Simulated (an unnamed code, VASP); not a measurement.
## One calculation of PC2, two programs

The input INCAR:

```
SYSTEM = PC2
ALGO = Normal
EDIFF = 1E-7
EDIFFG = -0.08
ENCUT = 600
GGA = PE
IBRION = 2
ISIF = 3
ISMEAR = 0
LASPH = .TRUE.
LCHARG = .FALSE.
LREAL = .FALSE.
LWAVE = .FALSE.
NELM = 60
NSW = 36
PREC = Accurate
SIGMA = 0.2
```

Contents of KPOINTS:

```
k-points
0
G
  8 8 8
  0 0 0
```

The input POSCAR:

```
PC2
1.0
    1.4834904500      0.8564936100      5.4484079800
   -1.4834904500      0.8564936100      5.4484079800
    0.0000000000     -1.7129872300      5.4484079800
P C
1 2
Direct
    0.0000000000      0.0000000000      0.0000000000
    0.2500000000      0.2500000000      0.2500000000
    0.7500000000      0.7500000000      0.7500000000
```

Input for the unnamed code:

```yaml
crystal:
  lattice:
    - [1.48349045, 0.85649361, 5.44840798]
    - [-1.48349045, 0.85649361, 5.44840798]
    - [0.0, -1.71298723, 5.44840798]
  atoms:
    - { symbol: P, position: [0.0, 0.0, 0.0] }
    - { symbol: C, position: [0.25, 0.25, 0.25] }
    - { symbol: C, position: [0.75, 0.75, 0.75] }
basis:
  ecutwfc: 420
kpoints:
  mp_grid: { grid: [8, 8, 8] }
hamiltonian:
  xc: pbe
scf:
  occupations: { method: gaussian, width: 0.2 }
  lower_state_search: "off"
output:
  forces: true
  stress: true
  eigenvalues: true
relax:
  adjacent_minimum: "off"
  f_tol: 0.08
  max_steps: 16
  cell: { stress_tol: 0.8 }
```

Change from the starting cell: species swapped into the TaS2 type (R-3m, No. 166).

Alike in both runs: task relaxation of cell and atoms; functional PBE; k mesh 8 × 8 × 8; occupations gaussian, width 0.2 eV; no spin polarisation.

|  | VASP | unnamed code |
| --- | --- | --- |
| version | VASP 6.6.1 | unnamed code |
| potentials or method | VASP PAW PBE potentials, release 64 (P, C), cutoff 600 eV | scalar-relativistic, plane waves, PAW |
| valence electrons in the cell | 13 | 13 |

|  | VASP | unnamed code | unnamed code less VASP |
| --- | --- | --- | --- |
| gap on the k mesh at the Fermi level, each at its own relaxed structure (eV) | none | none | - |
| relaxed volume (Å³/atom) | 10.35 | 10.83 | +0.478 |
| relaxed cell length with the largest relative difference (Å) | 4.437 | 4.604 | +0.1668 |

A gap of «none» marks a metal or a gap that the smearing closes.

Noted on VASP's run: the volume moved by over 15 %.

Time and hardware:

|  | unnamed code | VASP |
| --- | --- | --- |
| wall time | 13 s | not given |
| run on | 1 thread | 1 core |
| processor | Intel Xeon Platinum 8488C (Sapphire Rapids) | Intel Xeon Platinum 8488C (Sapphire Rapids) |
| launch command | `dft run input.yaml --threads 1 --pin off --max-ram 2560MiB --backend cpu --events-out ev --progress --plain --runs-dir out` | `mpirun -np 1 vasp_std > vasp.out` |

Each time is that of a single run on a shared host, so it is rough. The unnamed code's time covers its whole relaxation, of 9 steps. The unnamed code was a development build.
